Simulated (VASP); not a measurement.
Set up this calculation in VASP 6.6.1, as the native input.

- Task: relaxation of cell and atoms
- Functional: PBE
- Potentials or basis: VASP PAW PBE potentials, release 64 (Sc_sv, Te)
- Cutoff: 600 eV
- k mesh: 10 × 10 × 4
- Occupations: gaussian, width 0.1 eV
- Spin: no spin polarisation
- Dipole correction: no
- Further INCAR settings: ALGO = Fast; EDIFF = 1e-07; IBRION = 2; EDIFFG = -0.01; NSW = 100; ISIF = 3

The structure of Sc5Te lies in POSCAR:

```
Sc5Te
1.0
    3.7780069170      0.0000000000      0.0000000000
    0.0000000000      3.7780069170      0.0000000000
    0.0000000000      0.0000000000     10.0728787094
Sc Te
5 1
Direct
    0.5000000000      0.5000000000      0.3320643633
    0.5000000000      0.5000000000      0.6679356367
    0.0000000000      0.0000000000      0.1568729725
    0.0000000000      0.0000000000      0.8431270275
    0.0000000000      0.0000000000      0.5000000000
    0.5000000000      0.5000000000      0.0000000000
```

The cell was generated, and may not be a known phase.

One way to write it, as run:

INCAR

```
PREC = Accurate
ENCUT = 600
EDIFF = 1E-7
ISMEAR = 0
SIGMA = 0.1
LREAL = F
LASPH = T
NELM = 80
ALGO = Fast
ISIF = 3
LWAVE = F
LCHARG = F
GGA = PE
IBRION = 2
NSW = 100
EDIFFG = -0.01
```

KPOINTS

```
Automatic mesh
0
Gamma
  10 10 4
```

Potentials or basis: VASP PAW PBE potentials, release 64 (Sc_sv, Te).

Launch:

```sh
$ cat potpaw_PBE.64/Sc_sv/POTCAR potpaw_PBE.64/Te/POTCAR > POTCAR
$ mpirun -np 1 vasp_std > vasp.out
```

Results of the run:

The relaxed volume is 24.03 Å³/atom, the relaxed cell is a = 3.790 Å, b = 3.790 Å, c = 10.041 Å, α = 90.00°, β = 90.00°, γ = 90.00° and the space group after relaxing (to 0.1 Å) is P4/mmm (No. 123). The energy gained by relaxing is 0.2 meV/atom and the ionic steps are 6. The pressure after relaxing is 0.0 GPa and the largest force after relaxing is 0.009 eV/Å. The band gap on the k mesh is zero (an odd number of electrons rules out a gap without spin polarisation).

Caveat: spin-orbit coupling is left out, which moves the levels of the heavy elements.

Wall time 92 min on 1 thread of Intel Xeon 8259CL, on a shared host, peak memory 0.5 GiB.
